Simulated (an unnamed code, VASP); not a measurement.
## Two plane-wave programs on W

```xyz
1
Lattice="-1.5733 1.5367 1.5367 1.5367 -1.5733 1.5367 1.5367 1.5367 -1.5733" Properties=species:S:1:pos:R:3 pbc="T T T"
W     0.0000    0.0000    0.0000
```

Change from the starting cell: equal engineering shear yz, xz and xy -0.0233, equal normal strain along x, y and z -0.0200.

Alike in both runs: task single point; functional LDA; k mesh 20 × 20 × 20; occupations gaussian, width 0.15 eV; no spin polarisation.

|  | VASP | unnamed code |
| --- | --- | --- |
| version | VASP 6.6.1 | unnamed code |
| potentials or method | VASP PAW LDA potentials, release 64 (W_sv) | scalar-relativistic, plane waves, PAW |
| plane-wave cutoff (eV) | 520 | 420 |
| valence electrons in the cell | 14 | 14 |

The unnamed code gave:

```
gap on the k mesh at the Fermi level (eV)                     : none
pressure (GPa)                                                : 23.4
traceless stress, the component that is largest in VASP (GPa) : 4.70
```

Question: What did VASP give for the same quantities?

Answer: gap on the k mesh at the Fermi level (eV): none; pressure (GPa): 25.9; traceless stress, the component that is largest in VASP (GPa): 4.83.

The unnamed code warns that its potentials were made for another functional, while VASP's fit it. LDA's correlation is that of Perdew and Zunger in VASP and of Perdew and Wang (1992) in the unnamed code. A gap of «none» marks a metal or a gap that the smearing closes.

Neither program's run includes spin-orbit coupling.

How long it took:

- unnamed code: 9.1 s of wall time on 1 thread of an Arm Neoverse V1, started by `dft run input.yaml --threads 1 --pin off --max-ram 2048MiB --backend cpu --events-out ev --progress --plain --runs-dir out`.

Each time is that of a single run on a host shared with other jobs, which can slow it. A run may also have computed things that aren't shown. The unnamed code was a development build. These times show the scale of the cost.
